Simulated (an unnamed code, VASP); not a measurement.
## NaI: VASP beside the unnamed code

```
CELL_PARAMETERS angstrom
5.68732 0.00000 0.00000
-2.84366 4.69082 0.00000
0.00000 0.00000 6.45915
ATOMIC_POSITIONS crystal
Na 0.33127 0.66254 0.93750
Na 0.66873 0.33746 0.43750
I 0.32795 0.65590 0.43750
I 0.67205 0.34410 0.93750
```

Change from the starting cell: uniaxial_x strain +5.0%.

Alike in both runs: task single point; functional r2SCAN; k mesh 6 × 6 × 4; no spin polarisation.

|  | VASP | unnamed code |
| --- | --- | --- |
| version | VASP 6.6.1 | unnamed code |
| potentials or method | VASP PAW PBE potentials, release 64 (Na_pv, I) | plane waves, PAW |
| plane-wave cutoff (eV) | 520 | 500 |
| occupations | gaussian, width 0.01 eV | fixed |
| valence electrons in the cell | 28 | 52 |

|  | VASP | unnamed code | unnamed code less VASP |
| --- | --- | --- | --- |
| gap on the k mesh at the Fermi level (eV) | 4.15 | 4.15 | -0.003 |
| pressure (GPa) | -0.6 | -0.5 | +0.07 |
| traceless stress, the component that is largest in VASP (GPa) | 0.19 | 0.22 | +0.029 |

VASP's potentials were made for PBE, not for r2SCAN. VASP's potentials hold 28 valence electrons a cell and the unnamed code's 52, so a difference there can come from the potentials and not from the codes. The unnamed code's warnings: structure snapped to symmetry.

Spin-orbit coupling is off throughout.

Run times:

|  | VASP | unnamed code |
| --- | --- | --- |
| wall time | not given | 16 s |
| run on | 1 core | 4 threads |
| processor | Intel Xeon 8259CL | AMD EPYC (Zen 3) |
| launch command | `mpirun -np 1 vasp_std > vasp.out` | `dft run input.yaml --threads 4 --pin off --max-ram 4608MiB --backend cpu --events-out ev --progress --plain --runs-dir out` |

Each run was timed once on a shared host, so it is rough. A time includes anything else that the run computed. The unnamed code was a development build.
